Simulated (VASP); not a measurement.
# P (Im-3m) in VASP: notebook

The runs below take P through relaxation of cell and atoms, with PBEsol+D3(BJ).

All numbers are computed with VASP 6.6.1; they aren't measurements. Logs are shortened: lines on timing, memory, paths and dates and some standing lists are left out, and cuts for length are marked.

### Step 1. The cell of the first run

The structure is cubic, space group Im-3m (No. 229). The conventional cell has a = 2.735 Å, b = 2.735 Å, c = 2.735 Å, α = 90.00°, β = 90.00°, γ = 90.00°. P (site symmetry m-3m) has 14 P at 2.37 to 2.74 Å within 3.1 Å.

This isn't the form of P at room conditions, which is orthorhombic.

### Step 2. Relaxation of cell and atoms, PBEsol+D3(BJ), target pressure 48 GPa, at which the enthalpy is minimised

The input, INCAR:

```
SYSTEM = P
PREC = Accurate ; ENCUT = 500
EDIFF = 1E-7 ; ISMEAR = 0
SIGMA = 0.1 ; LREAL = .FALSE.
LASPH = .TRUE. ; NELM = 120
ALGO = Normal ; ISIF = 3
LWAVE = .FALSE. ; LCHARG = .FALSE.
GGA = PS ; IVDW = 12
IBRION = 2 ; NSW = 70
EDIFFG = -0.004 ; PSTRESS = 480.0
GGA_COMPAT = .FALSE. ; NELMIN = 4
```

The input, KPOINTS:

```
regular mesh
0
G
  24 24 24
  0 0 0
```

The input, POSCAR:

```
P
1.0
   -1.3676220478      1.3676220478      1.3676220478
    1.3676220478     -1.3676220478      1.3676220478
    1.3676220478      1.3676220478     -1.3676220478
P
1
Direct
    0.0000000000      0.0000000000      0.0000000000
```

Potentials or basis: VASP PAW PBE potentials, release 64 (P).

Run with:

```
$ cat potpaw_PBE.64/P/POTCAR > POTCAR
$ mpirun -np 1 vasp_std > vasp.out
```

OUTCAR:

```text
SYSTEM = P
   PREC = Accurate
   ENCUT = 500
   EDIFF = 1E-7
   ISMEAR = 0
   LREAL = .FALSE.
   LASPH = .TRUE.
   NELM = 120
   ISIF = 3
   GGA = PS
   IVDW = 12
   IBRION = 2
   NSW = 70
   EDIFFG = -0.004
   PSTRESS = 480.0
   NELMIN = 4
 IVDW          = 12

 ion  position               nearest neighbor table
   1  0.000  0.000  0.000-

  LATTYP: Found a body centered cubic cell.
 ALAT       =     2.7352440956

  Lattice vectors:

 A1 = (  -1.3676220478,   1.3676220478,   1.3676220478)
 A2 = (   1.3676220478,  -1.3676220478,   1.3676220478)
 A3 = (   1.3676220478,   1.3676220478,  -1.3676220478)

Analysis of symmetry for initial positions (statically):
=====================================================================
 Subroutine PRICEL returns:
 Original cell was already a primitive cell.

 Routine SETGRP: Setting up the symmetry group for a
 body centered cubic supercell.

 Subroutine GETGRP returns: Found 48 space group operations
 (whereof 48 operations were pure point group operations)
 out of a pool of 48 trial point group operations.

The static configuration has the point symmetry O_h .

Analysis of symmetry for dynamics (positions and initial velocities):
=====================================================================
 Subroutine PRICEL returns:
 Original cell was already a primitive cell.

 Routine SETGRP: Setting up the symmetry group for a
 body centered cubic supercell.

 Subroutine GETGRP returns: Found 48 space group operations
 (whereof 48 operations were pure point group operations)
 out of a pool of 48 trial point group operations.

The dynamic configuration has the point symmetry O_h .

 Subroutine INISYM returns: Found 48 space group operations
 (whereof 48 operations are pure point group operations),
 and found     1 'primitive' translations

----------------------------------------------------------------------------------------

                                     Primitive cell

  volume of cell :      10.2319

  direct lattice vectors                    reciprocal lattice vectors
    -1.367622048  1.367622048  1.367622048     0.000000000  0.365598084  0.365598084
     1.367622048 -1.367622048  1.367622048     0.365598084  0.000000000  0.365598084
     1.367622048  1.367622048 -1.367622048     0.365598084  0.365598084  0.000000000

  length of vectors
     2.368790872  2.368790872  2.368790872     0.517033768  0.517033768  0.517033768

  position of ions in fractional coordinates (direct lattice)
     0.000000000  0.000000000  0.000000000

  ion indices of the primitive-cell ions
   primitive index   ion index
                 1           1

----------------------------------------------------------------------------------------

 KPOINTS: regular mesh

Automatic generation of k-mesh.
 Grid dimensions read from file:
 generate k-points for:   24   24   24

 Generating k-lattice:

  Cartesian coordinates                     Fractional coordinates (reciprocal lattice)
     0.000000000  0.015233253  0.015233253     0.041666667  0.000000000  0.000000000
     0.015233253  0.000000000  0.015233253     0.000000000  0.041666667  0.000000000
     0.015233253  0.015233253  0.000000000     0.000000000  0.000000000  0.041666667

  Length of vectors
     0.021543074  0.021543074  0.021543074

  Shift w.r.t. Gamma in fractional coordinates (k-lattice)
     0.000000000  0.000000000  0.000000000

 Subroutine IBZKPT returns following result:
 ===========================================

 Found    413 irreducible k-points:

 Following reciprocal coordinates:
            Coordinates               Weight
  0.000000  0.000000  0.000000      1.000000
  0.041667  0.000000  0.000000     12.000000
  0.083333  0.000000  0.000000     12.000000
  0.125000  0.000000  0.000000     12.000000
  0.166667  0.000000  0.000000     12.000000
  0.208333  0.000000  0.000000     12.000000
[... 16 lines left out ...]
  0.416667  0.041667  0.000000     48.000000
  0.458333  0.041667  0.000000     48.000000
 [... further k-points ...]
   k-points           NKPTS =    413   k-points in BZ     NKDIM =    413   number of bands    NBANDS=      6
   number of dos      NEDOS =    301   number of ions     NIONS =      1
   total plane-waves  NPLWV =   5832
   dimension x,y,z NGX =    18 NGY =   18 NGZ =   18
   dimension x,y,z NGXF=    36 NGYF=   36 NGZF=   36
   ions per type =               1
   NGX,Y,Z   is equivalent  to a cutoff of  12.63, 12.63, 12.63 a.u.
   NGXF,Y,Z  is equivalent  to a cutoff of  25.27, 25.27, 25.27 a.u.
 SYSTEM =  P
   PREC   = accura    normal or accurate (medium, high low for compatibility)
   ISTART =      0    job   : 0-new  1-cont  2-samecut
   ICHARG =      2    charge: 1-file 2-atom 10-const
   ISPIN  =      1    spin polarized calculation?
   LNONCOLLINEAR =      F non collinear calculations
   LSORBIT =      F    spin-orbit coupling
   LASPH  =      T    aspherical Exc in radial PAW
   ENCUT  =  500.0 eV  36.75 Ry    6.06 a.u.   4.32  4.32  4.32*2*pi/ulx,y,z
   NELM   =    120;   NELMIN=  4; NELMDL= -5     # of ELM steps
   EDIFF  = 0.1E-06   stopping-criterion for ELM
   LREAL  =      F    real-space projection
   EDIFFG = -.4E-02   stopping-criterion for IOM
   NSW    =     70    number of steps for IOM
   IBRION =      2    ionic relax: 0-MD 1-quasi-New 2-CG
   NFREE  =      1    steps in history (QN), initial steepest desc. (CG)
   ISIF   =      3    stress and relaxation
   ISYM   =      2    0-nonsym 1-usesym 2-fastsym
   POTIM  = 0.5000    time-step for ionic-motion
   TEBEG  =    0.0;   TEEND  =   0.0 temperature during run
   PSTRESS=  480.0 pullay stress
   NELECT =       5.0000    total number of electrons
   NUPDOWN=      -1.0000    fix difference up-down
   EMIN   =  10.00;   EMAX   =-10.00  energy-range for DOS
   EFERMI =   0.00;   METHOD = LEGACY
   ISMEAR =     0;   SIGMA  =   0.10  broadening in eV -4-tet -1-fermi 0-gaus
   EFERMI_NEDOS =   21; number of points for ismear=-14 and -15
   IALGO  =     38    algorithm
   IMIX   =      4    mixing-type and parameters
     AMIX     =   0.40;   BMIX     =  1.00
     AMIX_MAG =   1.60;   BMIX_MAG =  1.00
  volume/ion in A,a.u.               =      10.23        69.05
  Fermi-wavevector in a.u.,A,eV,Ry     =   1.289472  2.436750 22.622941  1.662739
  Thomas-Fermi vector in A             =   2.421363
   LORBIT       =      0    0 simple, 1 ext, 2 COOP (PROOUT), +10 PAW based schemes
   GGA     = PS    functional components
   LHFCALC =     F    Hartree Fock is set to
   AEXX    =    0.0000 exact exchange contribution
   IVDW    =    12    specifies the selected vdW correction
   LEPSILON=     F    determine dielectric tensor
   LRPA    =     F    only Hartree local field effects (RPA)
 conjugate gradient relaxation of ions
 non-spin polarized calculation
 Gauss-broadening in eV      SIGMA  =   0.10
  energy-cutoff  :      500.00
  volume of cell :       10.23
 maximum number of plane-waves:       276
 NGX is ok and might be reduce to    18

--------------------------------------- Ionic step        1  -------------------------------------------

 number of electron       5.0000001 magnetization

 Free energy of the ion-electron system (eV)
  ---------------------------------------------------
  ext. energy  EPLUGINS =         0.00000000
  ---------------------------------------------------
  free energy    TOTEN  =        -4.74241988 eV

  energy without entropy =       -4.74061890  energy(sigma->0) =       -4.74151939

------------------------ aborting loop because EDIFF is reached ----------------------------------------

 Edisp (eV)   -0.55984

 E8    (eV) :    -0.3332

  FORCE on cell =-STRESS in cart. coord.  units (eV):
  Direction    XX          YY          ZZ          XY          YZ          ZX
  --------------------------------------------------------------------------------------
  -------------------------------------------------------------------------------------
  Total       3.05917     3.05917     3.05917     0.00000     0.00000    -0.00000
  in kB     479.02220   479.02220   479.02220     0.00000     0.00000    -0.00000
  external pressure =       -0.98 kB  Pullay stress =      480.00 kB

 VOLUME and BASIS-vectors are now :
 -----------------------------------------------------------------------------
  energy-cutoff  :      500.00
  volume of cell :       10.23
      direct lattice vectors                 reciprocal lattice vectors
    -1.367622048  1.367622048  1.367622048     0.000000000  0.365598084  0.365598084
     1.367622048 -1.367622048  1.367622048     0.365598084  0.000000000  0.365598084
     1.367622048  1.367622048 -1.367622048     0.365598084  0.365598084  0.000000000
[... 48 lines left out ...]
  FREE ENERGIE OF THE ION-ELECTRON SYSTEM (eV)
  ---------------------------------------------------
  free  energy   TOTEN  =        -5.2994913133 eV

  energy  without entropy=       -5.2976859033  energy(sigma->0) =       -5.29858861

  enthalpy is  TOTEN    =        -2.2368483294 eV   P V=        3.0626429840

--------------------------------------- Ionic step        3  -------------------------------------------

 number of electron       5.0000001 magnetization

 Free energy of the ion-electron system (eV)
  ---------------------------------------------------
  ext. energy  EPLUGINS =         0.00000000
  ---------------------------------------------------
  free energy    TOTEN  =        -4.74110084 eV

  energy without entropy =       -4.73929813  energy(sigma->0) =       -4.74019949

 E-fermi :  15.5445     XC(G=0): -13.1089

 val. band max:       15.5412634958   @ k =  -0.2500   0.2500   0.0417
 cond. band min:      15.5622153210   @ k =   0.2083   0.1667   0.0000
 fundamental gap:      0.0209518251
 Fermi energy:        15.5444606801

 k-point     1 :       0.0000    0.0000    0.0000
  band No.  band energies     occupation
      1      -5.0187      2.00000
      2      26.4852      0.00000
      3      26.4852      0.00000
      4      26.4852      0.00000
      5      28.4102      0.00000
      6      28.4102      0.00000

 k-point     2 :       0.0417    0.0000    0.0000
  band No.  band energies     occupation
      1      -4.9523      2.00000
      2      25.6308      0.00000
      3      25.8364      0.00000
      4      26.4029      0.00000
      5      28.1899      0.00000
      6      28.8961      0.00000
[... 181 lines left out ...]
 k-point    23 :       0.4167    0.0417    0.0000
  band No.  band energies     occupation
      1       2.2436      2.00000
      2       6.8525      2.00000
      3      18.9326      0.00000
      4      21.3763      0.00000
      5      23.9746      0.00000
      6      25.9285      0.00000

 k-point    24 :       0.4583    0.0417    0.0000
  band No.  band energies     occupation
      1       3.6432      2.00000
      2       5.2196      2.00000
      3      18.8199      0.00000
      4      21.2625      0.00000
      5      23.8664      0.00000
      6      25.8229      0.00000

 [... further k-points ...]

------------------------ aborting loop because EDIFF is reached ----------------------------------------

 Edisp (eV)   -0.56005

 E8    (eV) :    -0.3333

  FORCE on cell =-STRESS in cart. coord.  units (eV):
  Direction    XX          YY          ZZ          XY          YZ          ZX
  --------------------------------------------------------------------------------------
  -------------------------------------------------------------------------------------
  Total       3.06507     3.06507     3.06507     0.00000    -0.00000     0.00000
  in kB     480.12145   480.12145   480.12145     0.00000    -0.00000     0.00000
  external pressure =        0.12 kB  Pullay stress =      480.00 kB

 VOLUME and BASIS-vectors are now :
 -----------------------------------------------------------------------------
  energy-cutoff  :      500.00
  volume of cell :       10.23
      direct lattice vectors                 reciprocal lattice vectors
    -1.367456246  1.367456246  1.367456246     0.000000000  0.365642412  0.365642412
     1.367456246 -1.367456246  1.367456246     0.365642412  0.000000000  0.365642412
     1.367456246  1.367456246 -1.367456246     0.365642412  0.365642412  0.000000000

 POSITION                                       TOTAL-FORCE (eV/Angst)
 -----------------------------------------------------------------------------------
      0.00000      0.00000      0.00000        -0.000000     -0.000000      0.000000
 -----------------------------------------------------------------------------------
    total drift:                                0.000000     -0.000000      0.000000

  FREE ENERGIE OF THE ION-ELECTRON SYSTEM (eV)
  ---------------------------------------------------
  free  energy   TOTEN  =        -5.3011489574 eV

  energy  without entropy=       -5.2993462528  energy(sigma->0) =       -5.30024761

  enthalpy is  TOTEN    =        -2.2368511961 eV   P V=        3.0642977613

 reached required accuracy - stopping structural energy minimisation
```

It took 47 s on 1 thread of Intel Xeon (Emerald Rapids), shared host; peak memory 0.14 GiB.

What came out:

```
Free energy                                                : -5.3011 eV
Relaxed volume                                             : 10.23 Å³/atom
Relaxed cell                                               : a = 2.369 Å, b = 2.369 Å, c = 2.369 Å, α = 109.47°, β = 109.47°, γ = 109.47°
Space group after relaxing (to 0.1 Å)                      : Im-3m (No. 229)
Energy change on relaxing (the run minimises the enthalpy) : +1.1 meV/atom
Ionic steps                                                : 3
Pressure after relaxing                                    : 48.0 GPa
Band gap on the k mesh                                     : zero (an odd number of electrons rules out a gap without spin polarisation)
Dispersion energy per atom                                 : -0.560 eV
```

Step by step:
```csv
step,energy change (eV),largest force (eV/Å),pressure (GPa),volume (Å³)
1,0.0000,0.0000,47.90,10.23
2,0.0028,0.0000,48.17,10.22
3,0.0011,0.0000,48.01,10.23
```

Final structure:
```
P
1.0
    -1.36746    1.36746    1.36746
     1.36746   -1.36746    1.36746
     1.36746    1.36746   -1.36746
P
1
Direct
  0.00000 0.00000 0.00000
```

Levels at points of the mesh, in eV from the Fermi level:
| k point | band 1 | band 2 | band 3 | band 4 | band 5 | band 6 |
| --- | --- | --- | --- | --- | --- | --- |
| (0.00, 0.00, 0.00) | -20.56 | 10.94 | 10.94 | 10.94 | 12.87 | 12.87 |
| (0.50, 0.00, 0.00) | -11.36 | -10.99 | 3.74 | 6.78 | 7.16 | 9.74 |
| (0.50, 0.50, 0.50) | -3.59 | -3.59 | -3.59 | -1.21 | 0.31 | 0.31 |

Caveat: the cell is relaxed towards a set pressure, so the run minimises the enthalpy, not the energy; the PAW data sets were made with another functional, which shifts forces and pressure a little; an odd number of electrons without spin polarisation forces a metal; a magnetic or distorted state may lie lower.

### Step 3. Relaxation of cell and atoms, PBEsol+D3(BJ), target pressure 200 GPa, at which the enthalpy is minimised

This run uses another cell than the first one, of 7.65 Å³/atom.

The input, INCAR:

```
SYSTEM = P
  ALGO = Normal
  EDIFF = 1E-7
  EDIFFG = -0.003
  ENCUT = 500
  GGA = PS
  GGA_COMPAT = .FALSE.
  IBRION = 2
  ISIF = 3
  ISMEAR = 0
  IVDW = 12
  LASPH = .TRUE.
  LCHARG = .FALSE.
  LREAL = .FALSE.
  LWAVE = .FALSE.
  NELM = 120
  NELMIN = 4
  NSW = 50
  PREC = Accurate
  PSTRESS = 2000.0
  SIGMA = 0.1
```

The input, KPOINTS:

```
k-points
0
G
  24 24 24
  0 0 0
```

The input, POSCAR:

```
P
1.0
   -1.2413615212      1.2413615212      1.2413615212
    1.2413615212     -1.2413615212      1.2413615212
    1.2413615212      1.2413615212     -1.2413615212
P
1
Direct
    0.0000000000      0.0000000000      0.0000000000
```

Potentials or basis: VASP PAW PBE potentials, release 64 (P).

Run with:

```
$ cat potpaw_PBE.64/P/POTCAR > POTCAR
$ mpirun -np 1 vasp_std > vasp.out
```

Wall time 18 s (1 thread of Intel Xeon (Emerald Rapids), shared host); peak memory 0.13 GiB.

Results (log left out):

```
Free energy                                                : -3.4989 eV
Relaxed volume                                             : 7.56 Å³/atom
Relaxed cell                                               : a = 2.141 Å, b = 2.141 Å, c = 2.141 Å, α = 109.47°, β = 109.47°, γ = 109.47°
Space group after relaxing (to 0.1 Å)                      : Im-3m (No. 229)
Energy change on relaxing (the run minimises the enthalpy) : +115.5 meV/atom
Ionic steps                                                : 4
Pressure after relaxing                                    : 200.0 GPa
Band gap on the k mesh                                     : zero (an odd number of electrons rules out a gap without spin polarisation)
Dispersion energy per atom                                 : -0.759 eV
```

Step by step:
```tsv
step	energy change (eV)	largest force (eV/Å)	pressure (GPa)	volume (Å³)
1	0.0000	0.0000	190.36	7.65
2	0.6766	0.0000	246.91	7.15
3	0.1119	0.0000	199.69	7.56
4	0.1155	0.0000	199.99	7.56
```

Final structure:
```
P
1.0
    -1.23621    1.23621    1.23621
     1.23621   -1.23621    1.23621
     1.23621    1.23621   -1.23621
P
1
Direct
  0.00000 0.00000 0.00000
```

Levels at points of the mesh, in eV from the Fermi level:
| k point | band 1 | band 2 | band 3 | band 4 | band 5 | band 6 |
| --- | --- | --- | --- | --- | --- | --- |
| (0.00, 0.00, 0.00) | -25.00 | 14.01 | 14.01 | 14.01 | 16.09 | 16.09 |
| (0.50, 0.00, 0.00) | -14.18 | -13.01 | 5.73 | 6.24 | 9.35 | 12.11 |
| (0.50, 0.50, 0.50) | -4.30 | -4.30 | -4.30 | -1.93 | -1.93 | 3.12 |

Caveat: the cell is relaxed towards a set pressure, so the run minimises the enthalpy, not the energy; the PAW data sets were made with another functional, which shifts forces and pressure a little; an odd number of electrons without spin polarisation forces a metal; a magnetic or distorted state may lie lower.

The gap in the log of VASP goes by the Fermi energy; the results here count the filled bands.